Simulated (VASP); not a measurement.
GaCo4:

```xyz
5
Lattice="0.0000 3.0738 3.0738 3.0738 0.0000 3.0738 3.0738 3.0738 0.0000" Properties=species:S:1:pos:R:3 pbc="T T T"
Ga    0.0000    0.0000    0.0000
Co    3.7886    3.7886    3.7886
Co    2.3590    2.3590    3.7886
Co    2.3590    3.7886    2.3590
Co    3.7886    2.3590    2.3590
```

The cell was generated, and may not be a known phase.

```yaml
Program: VASP 6.6.1
Task: relaxation of cell and atoms
Functional: PBE
Potentials_or_basis: VASP PAW PBE potentials, release 64 (Ga_d, Co)
Cutoff: 600 eV
k_mesh: 6 × 6 × 6
Occupations: gaussian, width 0.1 eV
Spin: collinear spin, ferromagnetic start
Starting_moments: "[0.0, 3.0, 3.0, 3.0, 3.0] μB"
```

At the start: pressure 47.3 GPa; volume 11.62 Å³/atom.

Question: Where does the relaxation end?

Answer: Over 11 steps the energy falls by 553.6 meV/atom and the volume is 14.58 Å³/atom (+25.5 %); space group F-43m (No. 216, to 0.1 Å) before and after; moment 6.60 μB per cell.

Step by step:
```tsv
step	energy change (eV)	largest force (eV/Å)	pressure (GPa)	volume (Å³)
1	0.0000	7.2769	47.29	58.08
2	1.7875	8.0964	8.31	91.93
3	-2.2695	3.0940	10.24	68.72
4	-2.3357	2.6301	11.79	67.56
5	-2.3651	1.9963	14.46	66.16
6	-2.5726	0.5176	-8.15	79.14
7	-2.7655	0.1854	-0.52	73.22
8	-2.7653	0.2104	-0.28	73.08
9	-2.7674	0.0194	0.57	72.53
10	-2.7677	0.0440	0.33	72.68
11	-2.7680	0.0101	-0.07	72.92
```

Final structure:
```
Ga Co
1.0
     0.00000    3.31590    3.31590
     3.31590    0.00000    3.31590
     3.31590    3.31590    0.00000
Ga Co
1 4
Direct
  0.00000 0.00000 0.00000
  0.62488 0.62488 0.62488
  0.62488 0.62488 0.12537
  0.62488 0.12537 0.62488
  0.12537 0.62488 0.62488
```

Caveat: the volume moved by over 15 % at a fixed basis, so the end points are rough.

Cost: the PBE cell relaxation behind this (5 atoms in its input) took 13 min on one MPI rank of AMD EPYC 9R45 (Zen 5). Command: `mpirun -np 1 vasp_std > vasp.out`. The host was shared, so the time is rough.
